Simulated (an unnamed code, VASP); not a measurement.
# AsHF: VASP beside the unnamed code

Contents of INCAR:

```
  PREC = Accurate
  ENCUT = 700
  EDIFF = 1E-7
  ISMEAR = 0
  SIGMA = 0.1
  LREAL = F
  LASPH = T
  NELM = 120
  ALGO = Normal
  ISIF = 3
  LWAVE = F
  LCHARG = F
  GGA = PE
  IBRION = 2
  NSW = 100
  EDIFFG = -0.01
  GGA_COMPAT = F
  NELMIN = 4
```

File KPOINTS:

```
regular mesh
0
Gamma
  8 8 20
```

File POSCAR:

```
AsHF
1.0
    5.8456741661      0.0000000000      0.0000000000
    0.0000000000      5.8456741661      0.0000000000
    0.0000000000      0.0000000000      2.3059801001
H As F
1 1 1
Direct
    0.0000000000      0.0000000000      0.0000000000
    0.5000000000      0.5000000000      0.5000000000
    0.0000000000      0.0000000000      0.5000000000
```

Input for the unnamed code:

```yaml
crystal:
  lattice:
    - [5.8456741661, 0.0, 0.0]
    - [0.0, 5.8456741661, 0.0]
    - [0.0, 0.0, 2.3059801001]
  atoms:
    - { symbol: H, position: [0.0, 0.0, 0.0] }
    - { symbol: As, position: [0.5, 0.5, 0.5] }
    - { symbol: F, position: [0.0, 0.0, 0.5] }
basis:
  ecutwfc: 420
kpoints:
  mp_grid: { grid: [8, 8, 20] }
hamiltonian:
  xc: pbe
scf:
  occupations: { method: gaussian, width: 0.1 }
output:
  forces: true
  stress: true
  eigenvalues: true
relax:
  adjacent_minimum: "off"
  f_tol: 0.01
  max_steps: 80
  cell: { stress_tol: 0.05 }
```

Alike in both runs: task relaxation of cell and atoms; functional PBE; k mesh 8 × 8 × 20; occupations gaussian, width 0.1 eV; no spin polarisation.

|  | VASP | unnamed code |
| --- | --- | --- |
| version | VASP 6.6.1 | unnamed code |
| potentials or method | VASP PAW PBE potentials, release 64 (H, As_d, F) | scalar-relativistic, plane waves, PAW |
| plane-wave cutoff (eV) | 700 | 420 |
| valence electrons in the cell | 23 | 23 |

```tsv
	VASP	unnamed code	unnamed code less VASP
gap on the k mesh at the Fermi level, each at its own relaxed structure (eV)	none	none	-
relaxed volume (Å³/atom)	25.02	26.27	+1.245
relaxed length of the cell vector where the two differ most in proportion (Å)	5.706	5.846	+0.1393
```

A gap of «none» marks a metal or a gap that the smearing closes.

Time and hardware:

|  | VASP | unnamed code |
| --- | --- | --- |
| wall time | not given | 12 s |
| run on | 1 core | 1 thread |
| processor | Intel Xeon 6975P-C (Granite Rapids) | Intel Xeon 6975P-C (Granite Rapids) |
| launch command | `mpirun -np 1 vasp_std > vasp.out` | `dft run input.yaml --threads 1 --pin off --max-ram 2560MiB --backend cpu --events-out ev --progress --plain --runs-dir out` |

Each time is that of a single run on a host shared with other jobs, which can slow it. The unnamed code's time covers its whole relaxation, of 2 steps. The unnamed code was a development build.
